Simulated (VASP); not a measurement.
## ScAl2: single point with LDA

Crystal: ScAl2.

```
CELL_PARAMETERS angstrom
5.33034 0.00000 0.00000
2.69513 4.68048 0.00000
2.69938 1.63424 4.36724
ATOMIC_POSITIONS crystal
Sc 0.49750 0.49944 0.50126
Sc 0.74251 0.75327 0.75308
Al 0.12057 0.13013 0.11930
Al 0.62561 0.12585 0.12234
Al 0.12664 0.61011 0.12922
Al 0.12959 0.11998 0.62265
```

* Program: VASP 6.6.1
* Task: single point
* Functional: LDA
* Potentials or basis: VASP PAW LDA potentials, release 64 (Sc_sv, Al)
* Cutoff: 520 eV
* k mesh: 4 × 4 × 4
* Occupations: fermi-dirac, width 0.1 eV
* Spin: no spin polarisation

The pressure is -4.1 GPa and the largest force is 0.676 eV/Å. The band gap on the k mesh is zero (bands 17 and 18 overlap by 2.25 eV).

Forces in eV/Å, atoms in the order of the input:
```
Sc  -0.002 -0.017 -0.030
Sc   0.055 -0.124 -0.076
Al   0.024 -0.241  0.119
Al  -0.014 -0.189  0.006
Al   0.037  0.642 -0.209
Al  -0.100 -0.071  0.189
```

Stress tensor (GPa, compression positive):
```
-3.29 -0.43 -0.39
-0.43 -5.24 -1.29
-0.39 -1.29 -3.81
```

Levels at points of the mesh, in eV from the Fermi level:
| k point | band 14 | band 15 | band 16 | band 17 | band 18 | band 19 | band 20 | band 21 |
| --- | --- | --- | --- | --- | --- | --- | --- | --- |
| (0.00, 0.00, 0.00) | -2.55 | -2.49 | -2.44 | -1.84 | -1.72 | 0.24 | 1.80 | 2.03 |
| (0.50, 0.00, 0.00) | -1.97 | -1.86 | -0.45 | -0.25 | -0.23 | 1.46 | 1.49 | 1.84 |
| (0.00, 0.50, 0.00) | -1.96 | -1.89 | -0.46 | -0.28 | -0.23 | 1.52 | 1.56 | 1.84 |
| (0.50, 0.50, 0.00) | -3.58 | 0.11 | 0.16 | 0.51 | 0.55 | 0.67 | 0.75 | 0.90 |
| (0.00, 0.00, 0.50) | -1.97 | -1.88 | -0.46 | -0.27 | -0.23 | 1.51 | 1.55 | 1.84 |
| (0.50, 0.00, 0.50) | -3.58 | 0.11 | 0.16 | 0.52 | 0.54 | 0.66 | 0.75 | 0.89 |
| (0.00, 0.50, 0.50) | -3.57 | 0.09 | 0.17 | 0.46 | 0.48 | 0.62 | 0.70 | 0.98 |
| (0.50, 0.50, 0.50) | -1.94 | -1.88 | -0.45 | -0.27 | -0.24 | 1.46 | 1.53 | 1.82 |

Wall time 2.2 min on 1 thread of Intel(R) Xeon(R) Platinum 8259CL CPU @ 2.50GHz (Skylake/Cascade Lake), with other jobs on the host, peak memory 0.24 GiB.

Caveat: the k points lie up to 0.36 Å⁻¹ apart, too coarse for converged energies and pressures of a metal.
